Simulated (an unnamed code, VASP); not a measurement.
One calculation of Pb, two programs

Contents of INCAR:

```
ALGO = Normal
EDIFF = 1E-7
ENCUT = 520
GGA = PS
ISIF = 2
ISMEAR = -1
LASPH = T
LCHARG = F
LREAL = F
LWAVE = F
NBANDS = 36
NELM = 60
PREC = Accurate
SIGMA = 0.1
```

File KPOINTS:

```
k-points
0
Gamma
  12 12 4
```

Contents of POSCAR:

```
Pb
1.0
    3.4913698385      0.0000000000      0.0000000000
   -1.7456849193      3.0236149742      0.0000000000
    0.0000000000      0.0000000000     11.3330246652
Pb
4
Direct
    1.0000000000      1.0000000000      0.0000000000
    1.0000000000      1.0000000000      0.5000000000
    0.3333333333      0.6666666667      0.2500000000
    0.6666666667      0.3333333333      0.7500000000
```

Input for the unnamed code:

```yaml
crystal:
  lattice:
    - [3.4913698385, 0.0, 0.0]
    - [-1.7456849193, 3.0236149742, 0.0]
    - [0.0, 0.0, 11.3330246652]
  atoms:
    - { symbol: Pb, position: [1.0, 1.0, 0.0] }
    - { symbol: Pb, position: [1.0, 1.0, 0.5] }
    - { symbol: Pb, position: [0.3333333333, 0.6666666667, 0.25] }
    - { symbol: Pb, position: [0.6666666667, 0.3333333333, 0.75] }
hamiltonian:
  xc: pbesol
  pseudopotentials:
    kind: paw
    paw:
      Pb: "pseudopotentials/Pb.paw"
basis:
  ecutwfc: 420
  fft_grid_basis: typed
kpoints:
  mp_grid: { grid: [12, 12, 4], shift: [0, 0, 0] }
magnetization:
  spin_polarized: false
scf:
  occupations: { method: fermi_dirac, width: 0.1 }
  lower_state_search: "off"
output:
  stress: true
```

Alike in both runs: task single point; functional PBEsol; k mesh 12 × 12 × 4; occupations fermi-dirac, width 0.1 eV; no spin polarisation.

```csv
,VASP,unnamed code
version,VASP 6.6.1,unnamed code
potentials or method,"VASP PAW PBE potentials, release 64 (Pb_d)","plane waves (420 eV) with PAW, scalar-relativistic"
plane-wave cutoff (eV),520,420
valence electrons in the cell,56,56
```

|  | VASP | unnamed code | unnamed code less VASP |
| --- | --- | --- | --- |
| pressure (GPa) | 0.1 | 0.2 | +0.07 |
| traceless stress, the component that is largest in VASP (GPa) | 0.28 | 0.28 | +0.003 |

VASP's potentials were made for PBE, not for PBEsol, and the unnamed code warns of the same on its side. The functional is the same, so the differences come from potentials, cutoffs and numerics.

Spin-orbit coupling is off throughout.
